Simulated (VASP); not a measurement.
Wanted: the native input for a VASP 6.6.1 run.

* Task: electric field gradients
* Functional: LDA
* Potentials or basis: VASP PAW LDA potentials, release 64 (Al)
* Cutoff: 520 eV
* k mesh: 19 × 19 × 19
* Occupations: fermi-dirac, width 0.05 eV
* Spin: no spin polarisation
* Dipole correction: no
* Further INCAR settings: ALGO = Normal; EDIFF = 1e-08; NBANDS = 8

The structure of Al lies in POSCAR:

```
Al
1.0
   -1.6177882346      1.6177882346      1.6177882346
    1.6177882346     -1.6177882346      1.6177882346
    1.6177882346      1.6177882346     -1.6177882346
Al
1
Direct
    0.0000000000      0.0000000000      0.0000000000
```

These files were run (other wordings do the same):

INCAR

```
SYSTEM = Al
ALGO     = Normal         ! electronic algorithm
EDIFF    = 1E-8           ! SCF threshold, eV
ENCUT    = 520            ! plane-wave cutoff, eV
GGA      = CA             ! functional
ISIF     = 2              ! what is computed and relaxed
ISMEAR   = -1             ! smearing method
LASPH    = .TRUE.         ! aspherical terms in the spheres
LCHARG   = .FALSE.        ! write CHGCAR
LEFG     = .TRUE.       
LREAL    = .FALSE.        ! projectors in reciprocal space
LWAVE    = .FALSE.        ! write WAVECAR
NBANDS   = 8              ! bands
NELM     = 100            ! most SCF steps
PREC     = Accurate       ! precision mode
SIGMA    = 0.05           ! smearing width, eV
```

KPOINTS

```
k-points
0
G
  19 19 19
  0 0 0
```

Potentials or basis: VASP PAW LDA potentials, release 64 (Al).

The run is started by

```console
$ cat potpaw_LDA.64/Al/POTCAR > POTCAR
$ mpirun -np 1 vasp_std > vasp.out
```

Results of the run:

The pressure is -2.9 GPa.

Caveat: without QUAD_EFG the Cq values of the log hold for a quadrupole moment of 1 mb, not for the nuclei.

It took 12 s on 1 thread of Intel(R) Xeon(R) Platinum 8488C (Sapphire Rapids), with other jobs on the host, peak memory 0.13 GiB.
